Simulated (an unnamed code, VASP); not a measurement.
One calculation of Al3GaIr, two programs

```xyz
5
Lattice="4.6028 0.0000 0.0000 0.0000 4.6028 0.0000 0.0000 0.0000 4.6028" Properties=species:S:1:pos:R:3 pbc="T T T"
Al    0.0000    2.3014    0.0000
Al    0.0000    0.0000    2.3014
Al    2.3014    0.0000    0.0000
Ga    0.0000    0.0000    0.0000
Ir    2.3014    2.3014    2.3014
```

Change from the starting cell: species swapped into the KMgF3 type (Pm-3m, No. 221).

Alike in both runs: task relaxation of cell and atoms; functional PBE; k mesh 8 × 8 × 8; occupations gaussian, width 0.1 eV; no spin polarisation.

```csv
,VASP,unnamed code
version,VASP 6.6.1,unnamed code
potentials or method,"VASP PAW PBE potentials, release 64 (Al, Ga_d, Ir)","scalar-relativistic, plane waves, PAW"
plane-wave cutoff (eV),600,420
valence electrons in the cell,31,39
```

```tsv
	VASP	unnamed code	unnamed code less VASP
gap on the k mesh at the Fermi level, each at its own relaxed structure (eV)	none	none	-
relaxed volume (Å³/atom)	19.32	19.35	+0.023
relaxed length of the cell vector where the two differ most in proportion (Å)	4.589	4.590	+0.0018
```

A gap of «none» marks a metal or a gap that the smearing closes. VASP's potentials hold 31 valence electrons a cell and the unnamed code's 39, so a difference there can come from the potentials and not from the codes.

Spin-orbit coupling is off throughout.

Time and hardware:

- unnamed code: 9.5 s of wall time on 1 thread of an Intel Xeon 6975P-C (Granite Rapids), started by `dft run input.yaml --threads 1 --pin off --max-ram 2560MiB --backend cpu --events-out ev --progress --plain --runs-dir out`.

Each run was timed once on a shared host, so it is rough. The unnamed code's time covers its whole relaxation, of 4 steps. The unnamed code was a development build. These times show the scale of the cost.
